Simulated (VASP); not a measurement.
# PbO (P6_3mc) in VASP: notebook

Aim: see how the results for PbO move with the level of theory and the settings. Levels: LDA, PBEsol. Tasks: single point.

All numbers are computed with VASP 6.6.1; they aren't measurements. Logs are shortened: lines on timing, memory, paths and dates and some standing lists are left out, and cuts for length are marked.

**1. The cell of the first run**

Symmetry: P6_3mc, No. 186, hexagonal system. The conventional cell has a = 4.139 Å, b = 4.139 Å, c = 5.474 Å, α = 90.00°, β = 90.00°, γ = 120.00°. Within 3.2 Å of Pb (site symmetry 3m) lie 5 O at 2.32 to 3.15 Å. O (site symmetry 3m) has 5 Pb at 2.32 to 3.15 Å within 3.2 Å.

**2. Single point, LDA**

Contents of INCAR:

```
SYSTEM = PbO
PREC = Accurate ; ENCUT = 520
EDIFF = 1E-7 ; ISMEAR = -1
SIGMA = 0.02 ; LREAL = .FALSE.
LASPH = .TRUE. ; NELM = 100
ALGO = Normal ; ISIF = 2
LWAVE = .FALSE. ; LCHARG = .FALSE.
NBANDS = 28
```

Contents of KPOINTS:

```
regular mesh
0
G
  6 6 4
  0 0 0
```

Contents of POSCAR:

```
PbO
1.0
    4.1388768522      0.0000000000      0.0000000000
   -2.0694384261      3.5843724972      0.0000000000
    0.0000000000      0.0000000000      5.4738635512
Pb O
2 2
Direct
    0.3333333333      0.6666666667     -0.0244582889
    0.6666666667      0.3333333333      0.4755417111
    0.3333333333      0.6666666667      0.3994582889
    0.6666666667      0.3333333333      0.8994582889
```

Potentials or basis: VASP PAW LDA potentials, release 64 (Pb_d, O).

Run with:

```
$ cat potpaw_LDA.64/Pb_d/POTCAR potpaw_LDA.64/O/POTCAR > POTCAR
$ mpirun -np 1 vasp_std > vasp.out
```

OUTCAR:

```text
SYSTEM = PbO
   PREC = Accurate
   ENCUT = 520
   EDIFF = 1E-7
   ISMEAR = -1
   LREAL = .FALSE.
   LASPH = .TRUE.
   NELM = 100
   ISIF = 2

 ion  position               nearest neighbor table
   1  0.333  0.667  0.976-   3 2.32   4 2.43   4 2.43   4 2.43   2 3.63   2 3.63   2 3.63   2 3.63
                             2 3.63   2 3.63
   2  0.667  0.333  0.476-   4 2.32   3 2.43   3 2.43   3 2.43   1 3.63   1 3.63   1 3.63   1 3.63
                             1 3.63   1 3.63
   3  0.333  0.667  0.399-   1 2.32   2 2.43   2 2.43   2 2.43
   4  0.667  0.333  0.899-   2 2.32   1 2.43   1 2.43   1 2.43

  LATTYP: Found a hexagonal cell.
 ALAT       =     4.1388768522
 C/A-ratio  =     1.3225480599

  Lattice vectors:

 A1 = (   4.1388768522,   0.0000000000,   0.0000000000)
 A2 = (  -2.0694384261,   3.5843724972,   0.0000000000)
 A3 = (   0.0000000000,   0.0000000000,   5.4738635512)

Analysis of symmetry for initial positions (statically):
=====================================================================
 Subroutine PRICEL returns:
 Original cell was already a primitive cell.

 Routine SETGRP: Setting up the symmetry group for a
 hexagonal supercell.

 Subroutine GETGRP returns: Found 12 space group operations
 (whereof  6 operations were pure point group operations)
 out of a pool of 24 trial point group operations.

The static configuration has the point symmetry C_3v.
 The point group associated with its full space group is C_6v.

Analysis of symmetry for dynamics (positions and initial velocities):
=====================================================================
 Subroutine PRICEL returns:
 Original cell was already a primitive cell.

 Routine SETGRP: Setting up the symmetry group for a
 hexagonal supercell.

 Subroutine GETGRP returns: Found 12 space group operations
 (whereof  6 operations were pure point group operations)
 out of a pool of 24 trial point group operations.

The dynamic configuration has the point symmetry C_3v.
 The point group associated with its full space group is C_6v.

 Subroutine INISYM returns: Found 12 space group operations
 (whereof  6 operations are pure point group operations),
 and found     1 'primitive' translations

----------------------------------------------------------------------------------------

                                     Primitive cell

  volume of cell :      81.2063

  direct lattice vectors                    reciprocal lattice vectors
     4.138876852  0.000000000  0.000000000     0.241611441  0.139494430  0.000000000
    -2.069438426  3.584372497  0.000000000     0.000000000  0.278988861  0.000000000
     0.000000000  0.000000000  5.473863551     0.000000000  0.000000000  0.182686322

  length of vectors
     4.138876852  4.138876852  5.473863551     0.278988861  0.278988861  0.182686322

  position of ions in fractional coordinates (direct lattice)
     0.333333333  0.666666667  0.975541711
     0.666666667  0.333333333  0.475541711
     0.333333333  0.666666667  0.399458289
     0.666666667  0.333333333  0.899458289

  ion indices of the primitive-cell ions
   primitive index   ion index
                 1           1
                 2           2
                 3           3
                 4           4

----------------------------------------------------------------------------------------

 KPOINTS: regular mesh

Automatic generation of k-mesh.
 Grid dimensions read from file:
 generate k-points for:    6    6    4

 Generating k-lattice:

  Cartesian coordinates                     Fractional coordinates (reciprocal lattice)
     0.040268573  0.023249072  0.000000000     0.166666667  0.000000000  0.000000000
     0.000000000  0.046498143  0.000000000     0.000000000  0.166666667  0.000000000
     0.000000000  0.000000000  0.045671581     0.000000000  0.000000000  0.250000000

  Length of vectors
     0.046498143  0.046498143  0.045671581

  Shift w.r.t. Gamma in fractional coordinates (k-lattice)
     0.000000000  0.000000000  0.000000000

 Subroutine IBZKPT returns following result:
 ===========================================

 Found     21 irreducible k-points:

 Following reciprocal coordinates:
            Coordinates               Weight
  0.000000  0.000000  0.000000      1.000000
  0.166667 -0.000000  0.000000      6.000000
  0.333333 -0.000000  0.000000      6.000000
  0.500000 -0.000000  0.000000      3.000000
  0.166667  0.166667  0.000000      6.000000
  0.333333  0.166667  0.000000     12.000000
[... 13 lines left out ...]
  0.333333  0.166667  0.500000     12.000000
  0.333333  0.333333  0.500000      2.000000
   k-points           NKPTS =     21   k-points in BZ     NKDIM =     21   number of bands    NBANDS=     28
   number of dos      NEDOS =    301   number of ions     NIONS =      4
   total plane-waves  NPLWV =  43008
   dimension x,y,z NGX =    32 NGY =   32 NGZ =   42
   dimension x,y,z NGXF=    64 NGYF=   64 NGZF=   84
   ions per type =               2   2
   NGX,Y,Z   is equivalent  to a cutoff of  12.85, 12.85, 12.76 a.u.
   NGXF,Y,Z  is equivalent  to a cutoff of  25.71, 25.71, 25.51 a.u.
 SYSTEM =  PbO
   PREC   = accura    normal or accurate (medium, high low for compatibility)
   ISTART =      0    job   : 0-new  1-cont  2-samecut
   ICHARG =      2    charge: 1-file 2-atom 10-const
   ISPIN  =      1    spin polarized calculation?
   LNONCOLLINEAR =      F non collinear calculations
   LSORBIT =      F    spin-orbit coupling
   LASPH  =      T    aspherical Exc in radial PAW
   ENCUT  =  520.0 eV  38.22 Ry    6.18 a.u.   7.70  7.70 10.18*2*pi/ulx,y,z
   NELM   =    100;   NELMIN=  2; NELMDL= -5     # of ELM steps
   EDIFF  = 0.1E-06   stopping-criterion for ELM
   LREAL  =      F    real-space projection
   EDIFFG = 0.1E-05   stopping-criterion for IOM
   NSW    =      0    number of steps for IOM
   IBRION =     -1    ionic relax: 0-MD 1-quasi-New 2-CG
   NFREE  =      0    steps in history (QN), initial steepest desc. (CG)
   ISIF   =      2    stress and relaxation
   ISYM   =      2    0-nonsym 1-usesym 2-fastsym
   POTIM  = 0.5000    time-step for ionic-motion
   TEBEG  =    0.0;   TEEND  =   0.0 temperature during run
   PSTRESS=    0.0 pullay stress
   NELECT =      40.0000    total number of electrons
   NUPDOWN=      -1.0000    fix difference up-down
   EMIN   =  10.00;   EMAX   =-10.00  energy-range for DOS
   EFERMI =   0.00;   METHOD = LEGACY
   ISMEAR =    -1;   SIGMA  =   0.02  broadening in eV -4-tet -1-fermi 0-gaus
   EFERMI_NEDOS =   21; number of points for ismear=-14 and -15
   IALGO  =     38    algorithm
   IMIX   =      4    mixing-type and parameters
     AMIX     =   0.40;   BMIX     =  1.00
     AMIX_MAG =   1.60;   BMIX_MAG =  1.00
  volume/ion in A,a.u.               =      20.30       137.00
  Fermi-wavevector in a.u.,A,eV,Ry     =   1.292900  2.443227 22.743371  1.671591
  Thomas-Fermi vector in A             =   2.424579
   LORBIT       =      0    0 simple, 1 ext, 2 COOP (PROOUT), +10 PAW based schemes
   GGA     = CA    functional components
   LHFCALC =     F    Hartree Fock is set to
   AEXX    =    0.0000 exact exchange contribution
   IVDW    =     0    specifies the selected vdW correction
   LEPSILON=     F    determine dielectric tensor
   LRPA    =     F    only Hartree local field effects (RPA)
 non-spin polarized calculation
  energy-cutoff  :      520.00
  volume of cell :       81.21
 maximum number of plane-waves:      2216
 NGX is ok and might be reduce to    32

 number of electron      39.9999997 magnetization

 Free energy of the ion-electron system (eV)
  ---------------------------------------------------
  ext. energy  EPLUGINS =         0.00000000
  ---------------------------------------------------
  free energy    TOTEN  =       -23.55719932 eV

  energy without entropy =      -23.55719932  energy(sigma->0) =      -23.55719932

 E-fermi :   5.4385     XC(G=0): -10.1944

 val. band max:        5.0090878391   @ k =   0.3333   0.3333   0.5000
 cond. band min:       6.6784755141   @ k =   0.5000  -0.0000   0.5000
 fundamental gap:      1.6693876750
 Fermi energy:         5.4385080432

 k-point     1 :       0.0000    0.0000    0.0000
  band No.  band energies     occupation
      1     -12.9367      2.00000
      2     -12.7563      2.00000
      3     -11.1948      2.00000
      4     -11.1948      2.00000
      5     -11.1494      2.00000
      6     -11.1494      2.00000
[... 20 lines left out ...]
     27      13.0952      0.00000
     28      15.2145      0.00000

 k-point     2 :       0.1667   -0.0000    0.0000
  band No.  band energies     occupation
      1     -12.9216      2.00000
      2     -12.7609      2.00000
      3     -11.1970      2.00000
      4     -11.1671      2.00000
      5     -11.1361      2.00000
      6     -11.1357      2.00000
[... 20 lines left out ...]
     27      14.0497      0.00000
     28      14.9700      0.00000

 k-point     3 :       0.3333   -0.0000    0.0000
  band No.  band energies     occupation
      1     -12.8897      2.00000
      2     -12.7844      2.00000
      3     -11.2105      2.00000
      4     -11.1708      2.00000
      5     -11.1052      2.00000
      6     -11.1043      2.00000
[... 20 lines left out ...]
     27      13.8472      0.00000
     28      14.9998      0.00000

 k-point     4 :       0.5000   -0.0000    0.0000
  band No.  band energies     occupation
      1     -12.8679      2.00000
      2     -12.8074      2.00000
      3     -11.2183      2.00000
      4     -11.1751      2.00000
      5     -11.0866      2.00000
      6     -11.0866      2.00000
[... 485 lines left out ...]
     27      14.6981      0.00000
     28      14.6981      0.00000

 k-point    20 :       0.3333    0.1667    0.5000
  band No.  band energies     occupation
      1     -12.7417      2.00000
      2     -12.7417      2.00000
      3     -11.1705      2.00000
      4     -11.1705      2.00000
      5     -11.1319      2.00000
      6     -11.1319      2.00000
[... 20 lines left out ...]
     27      15.0826      0.00000
     28      15.0826      0.00000

 k-point    21 :       0.3333    0.3333    0.5000
  band No.  band energies     occupation
      1     -12.7398      2.00000
      2     -12.7398      2.00000
      3     -11.1687      2.00000
      4     -11.1687      2.00000
      5     -11.1251      2.00000
      6     -11.1251      2.00000
[... 20 lines left out ...]
     27      15.4006      0.00000
     28      15.4006      0.00000

------------------------ aborting loop because EDIFF is reached ----------------------------------------

  FORCE on cell =-STRESS in cart. coord.  units (eV):
  Direction    XX          YY          ZZ          XY          YZ          ZX
  --------------------------------------------------------------------------------------
  -------------------------------------------------------------------------------------
  Total        0.0818948      0.0818948      0.1099686      0.0000000      0.0000000      0.0000000
  in kB        1.6157614      1.6157614      2.1696494      0.0000000      0.0000000      0.0000000
  external PRESSURE =       1.8003908 kB  Pullay stress =       0.0000000 kB

 VOLUME and BASIS-vectors are now :
 -----------------------------------------------------------------------------
  energy-cutoff  :      520.00
  volume of cell :       81.21
      direct lattice vectors                 reciprocal lattice vectors
     4.138876852  0.000000000  0.000000000     0.241611441  0.139494430  0.000000000
    -2.069438426  3.584372497  0.000000000     0.000000000  0.278988861  0.000000000
     0.000000000  0.000000000  5.473863551     0.000000000  0.000000000  0.182686322

 POSITION                                       TOTAL-FORCE (eV/Angst)
 -----------------------------------------------------------------------------------
     -0.00000      2.38958      5.33998         0.000000     -0.000000     -0.017634
      2.06944      1.19479      2.60305         0.000000     -0.000000     -0.017634
     -0.00000      2.38958      2.18658         0.000000     -0.000000      0.017634
      2.06944      1.19479      4.92351        -0.000000      0.000000      0.017634
 -----------------------------------------------------------------------------------
    total drift:                               -0.000000     -0.000000      0.001056

  FREE ENERGIE OF THE ION-ELECTRON SYSTEM (eV)
  ---------------------------------------------------
  free  energy   TOTEN  =       -23.5571993242 eV

  energy  without entropy=      -23.5571993242  energy(sigma->0) =      -23.55719932
```

It took 30 s on 1 thread of Intel Xeon Platinum 8259CL at 2.50GHz (Skylake/Cascade Lake), shared host; peak memory 0.19 GiB.

What came out:

* Free energy: -23.5572 eV
* Pressure: 0.2 GPa
* Largest force: 0.018 eV/Å
* Band gap on the k mesh: 1.67 eV (least direct gap 1.83 eV)

Forces in eV/Å, atoms in the order of the input:
```
Pb   0.000  0.000 -0.018
Pb   0.000  0.000 -0.018
O    0.000  0.000  0.018
O    0.000  0.000  0.018
```

Caveat: the structure was generated, so it needn't be the stable form of PbO; spin-orbit coupling is left out, which moves the levels of the heavy elements. A k mesh can miss the band edges.

**3. Single point, PBEsol**

This run uses another cell than the first one, of 21.08 Å³/atom.

Contents of INCAR:

```
PREC     = Accurate       # precision mode
ENCUT    = 520            # plane-wave cutoff, eV
EDIFF    = 1E-6           # SCF threshold, eV
ISMEAR   = -1             # smearing method
SIGMA    = 0.02           # smearing width, eV
LREAL    = False          # projectors in reciprocal space
LASPH    = True           # aspherical terms in the spheres
NELM     = 60             # most SCF steps
ALGO     = Normal         # electronic algorithm
ISIF     = 2              # what is computed and relaxed
LWAVE    = False          # write WAVECAR
LCHARG   = True           # write CHGCAR
GGA      = PS             # functional
LELF     = True           # ELF
LVHAR    = True         
NBANDS   = 28             # bands
```

Contents of KPOINTS:

```
Automatic mesh
0
Gamma
  6 6 4
```

Contents of POSCAR:

```
PbO
1.0
    4.1707561058      0.0000000000      0.0000000000
   -2.0853780529      3.6119807406      0.0000000000
    0.0000000000      0.0000000000      5.5983243765
Pb O
2 2
Direct
    0.3333333333      0.6666666667     -0.0210792168
    0.6666666667      0.3333333333      0.4789207832
    0.3333333333      0.6666666667      0.3960792168
    0.6666666667      0.3333333333      0.8960792168
```

Potentials or basis: VASP PAW PBE potentials, release 64 (Pb_d, O).

Run with:

```
$ cat potpaw_PBE.64/Pb_d/POTCAR potpaw_PBE.64/O/POTCAR > POTCAR
$ mpirun -np 1 vasp_std > vasp.out
```

Wall time 33 s (1 thread of Intel Xeon Platinum 8259CL at 2.50GHz (Skylake/Cascade Lake), shared host); peak memory 0.21 GiB.

Results (log left out):

* Free energy: -22.1406 eV
* Pressure: 0.0 GPa
* Largest force: 0.014 eV/Å
* Band gap on the k mesh: 1.79 eV (least direct gap 1.97 eV)

Forces on the atoms (eV/Å):
```
Pb   0.000  0.000 -0.014
Pb   0.000  0.000 -0.014
O    0.000  0.000  0.014
O    0.000  0.000  0.014
```

Stress tensor (GPa, compression positive):
```
-0.04  0.00  0.00
 0.00 -0.04  0.00
 0.00  0.00  0.04
```

Levels at points of the mesh, in eV from the valence-band top:
```csv
k point,band 17,band 18,band 19,band 20,band 21,band 22,band 23,band 24
"(0.00, 0.00, 0.00)",-3.04,-2.27,-2.27,-2.24,3.73,4.64,4.64,5.34
"(0.50, 0.00, 0.00)",-3.09,-2.69,-1.03,-0.87,2.06,3.42,4.76,5.28
"(0.00, 0.00, 0.50)",-2.63,-2.63,-1.66,-1.66,3.51,3.51,4.75,4.75
"(0.50, 0.00, 0.50)",-2.75,-2.75,-0.71,-0.71,1.79,1.79,4.72,4.72
```

Caveat: the structure was generated, so it needn't be the stable form of PbO; the PAW data sets were made with another functional, which shifts forces and pressure a little; spin-orbit coupling is left out, which moves the levels of the heavy elements. A k mesh can miss the band edges.
